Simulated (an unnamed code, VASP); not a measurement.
## One calculation of C, two programs

The input INCAR:

```
PREC = Accurate
ENCUT = 520
EDIFF = 1E-7
ISMEAR = 0
SIGMA = 0.05
LREAL = False
LASPH = True
NELM = 100
ALGO = Normal
ISIF = 2
LWAVE = False
LCHARG = False
GGA = CA
NBANDS = 11
```

Contents of KPOINTS:

```
regular mesh
0
Gamma
  12 12 12
```

POSCAR

```
C
1.0
    1.2280263465      0.7090013417      3.3470108394
   -1.2280263465      0.7090013417      3.3470108394
    0.0000000000     -1.4180026834      3.3470108394
C
2
Direct
    0.0660038358      0.1523749609      0.1839889868
    0.8360000000      0.8360000000      0.8360000000
```

Input for the unnamed code:

```yaml
crystal:
  lattice:
    - [1.2280263465, 0.7090013417, 3.3470108394]
    - [-1.2280263465, 0.7090013417, 3.3470108394]
    - [0.0, -1.4180026834, 3.3470108394]
  atoms:
    - { symbol: C, position: [0.0660038358, 0.1523749609, 0.1839889868] }
    - { symbol: C, position: [0.836, 0.836, 0.836] }
basis:
  ecutwfc: 420
kpoints:
  mp_grid: { grid: [12, 12, 12] }
hamiltonian:
  xc: lda
scf:
  occupations: { method: gaussian, width: 0.05 }
output:
  forces: true
  stress: true
  eigenvalues: true
```

Alike in both runs: task single point; functional LDA; k mesh 12 × 12 × 12; occupations gaussian, width 0.05 eV; no spin polarisation.

|  | VASP | unnamed code |
| --- | --- | --- |
| version | VASP 6.6.1 | unnamed code |
| potentials or method | VASP PAW LDA potentials, release 64 (C) | scalar-relativistic, plane waves, PAW |
| plane-wave cutoff (eV) | 520 | 420 |
| valence electrons in the cell | 8 | 8 |

```csv
,VASP,unnamed code,unnamed code less VASP
gap on the k mesh at the Fermi level (eV),none,none,-
pressure (GPa),-3.8,-4.4,-0.66
"traceless stress, the component that is largest in VASP (GPa)",-18.00,-17.31,+0.689
rms of the force components (eV/Å),4.298,4.310,+0.0125
```

LDA's correlation is that of Perdew and Zunger in VASP and of Perdew and Wang (1992) in the unnamed code. Atom by atom the forces differ by 0.021 eV/Å (rms over components). A gap of «none» marks a metal or a gap that the smearing closes.

Run times:

- unnamed code: 24 s of wall time on 1 thread of an Intel Xeon at 2.5 GHz (Skylake/Cascade Lake), started by `dft run input.yaml --threads 1 --pin off --max-ram 2560MiB --backend cpu --events-out ev --progress --plain --runs-dir out`.

Each time is that of a single run on a host shared with other jobs, which can slow it. A run may also have computed things that aren't shown. The unnamed code was a development build. These times show the scale of the cost.
